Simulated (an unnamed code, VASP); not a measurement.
# Ge: VASP beside the unnamed code

```xyz
4
Lattice="2.6911 -2.6795 0.0830 2.7761 2.7671 -0.1558 -0.0728 -0.2361 5.3963" Properties=species:S:1:pos:R:3 pbc="T T T"
Ge    2.7099   -1.3212    0.0225
Ge    2.6785   -1.4326    2.7218
Ge    2.7523    1.4021   -0.0963
Ge    2.7210    1.2909    2.6028
```

Change from the starting cell: cell x2, atoms moved at random (sigma 0.05 Å) and cell strained at random (1.5 %), then relaxed without symmetry.

Alike in both runs: functional PBE; k mesh 6 × 6 × 4; occupations gaussian, width 0.2 eV; no spin polarisation.

The unnamed code relaxed the structure, and its values are those at the end. VASP's run is a single point on that final structure, the one shown.

|  | VASP | unnamed code |
| --- | --- | --- |
| version | VASP 6.6.1 | unnamed code |
| potentials or method | VASP PAW PBE potentials, release 64 (Ge_d) | scalar-relativistic, plane waves, PAW |
| plane-wave cutoff (eV) | 520 | 420 |
| valence electrons in the cell | 56 | 56 |

|  | VASP | unnamed code | unnamed code less VASP |
| --- | --- | --- | --- |
| gap on the k mesh at the Fermi level (eV) | none | none | - |
| pressure (GPa) | 0.1 | 0.0 | -0.05 |

A gap of «none» marks a metal or a gap that the smearing closes.

Run times:

- unnamed code: 166 s of wall time on 1 thread of an Arm Neoverse V2, started by `dft run input.yaml --threads 1 --pin off --max-ram 2560MiB --backend cpu --events-out ev --progress --plain --runs-dir out`.

Each time is that of a single run on a host shared with other jobs, which can slow it. The unnamed code's time covers its whole relaxation, of 10 steps. The unnamed code was a development build.
